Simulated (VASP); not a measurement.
## PbO2: single point with PBE+D3(BJ)

The system is PbO2.

```
Pb O
1.0
     5.02928    0.00000    0.00000
     0.00000    5.02928    0.00000
     0.00000    0.00000    3.44015
Pb O
2 4
Cartesian
  0.0000 0.0000 0.0000
  2.5146 2.5146 1.7201
  1.5466 1.5466 0.0000
  0.9680 4.0612 1.7201
  3.4827 3.4827 0.0000
  4.0612 0.9680 1.7201
```

```json
{"Program": "VASP 6.6.1", "Task": "single point", "Functional": "PBE", "Dispersion": "D3(BJ)", "Potentials or basis": "VASP PAW PBE potentials, release 64 (Pb_d, O)", "Cutoff": "600 eV", "k mesh": "8 × 8 × 10", "Occupations": "gaussian, width 0.01 eV", "Spin": "no spin polarisation"}
```

```
Pressure                   : 0.1 GPa
Largest force              : 0.008 eV/Å
Band gap on the k mesh     : 0.05 eV (least direct gap 0.07 eV)
Dispersion energy per atom : -0.207 eV
```

Forces in eV/Å, atoms in the order of the input:
```
Pb   0.000  0.000  0.000
Pb   0.000  0.000  0.000
O   -0.006 -0.006  0.000
O    0.006 -0.006  0.000
O    0.006  0.006  0.000
O   -0.006  0.006  0.000
```

Stress tensor (GPa, compression positive):
```
0.07 0.00 0.00
0.00 0.07 0.00
0.00 0.00 0.22
```

Levels at points of the mesh, in eV from the valence-band top:
| k point | band 24 | band 25 | band 26 | band 27 | band 28 | band 29 |
| --- | --- | --- | --- | --- | --- | --- |
| (0.00, 0.00, 0.00) | -0.61 | -0.54 | -0.54 | 0.11 | 4.04 | 5.81 |
| (0.50, 0.00, 0.00) | -0.64 | -0.34 | -0.34 | 2.25 | 2.25 | 6.41 |
| (0.50, 0.50, 0.00) | -0.66 | -0.44 | -0.44 | 2.64 | 2.64 | 6.64 |
| (0.00, 0.00, 0.50) | -1.03 | -0.73 | -0.73 | 3.56 | 3.56 | 8.77 |
| (0.50, 0.00, 0.50) | -0.71 | -0.21 | -0.21 | 3.86 | 3.86 | 7.21 |
| (0.50, 0.50, 0.50) | -0.62 | -0.47 | -0.47 | 2.67 | 2.67 | 8.26 |

It took 5.5 min on 1 thread of Oxide Virtual Turin-like Processor, on a shared host, peak memory 0.36 GiB.

Caveat: spin-orbit coupling is left out, which moves the levels of the heavy elements. A k mesh can miss the band edges.
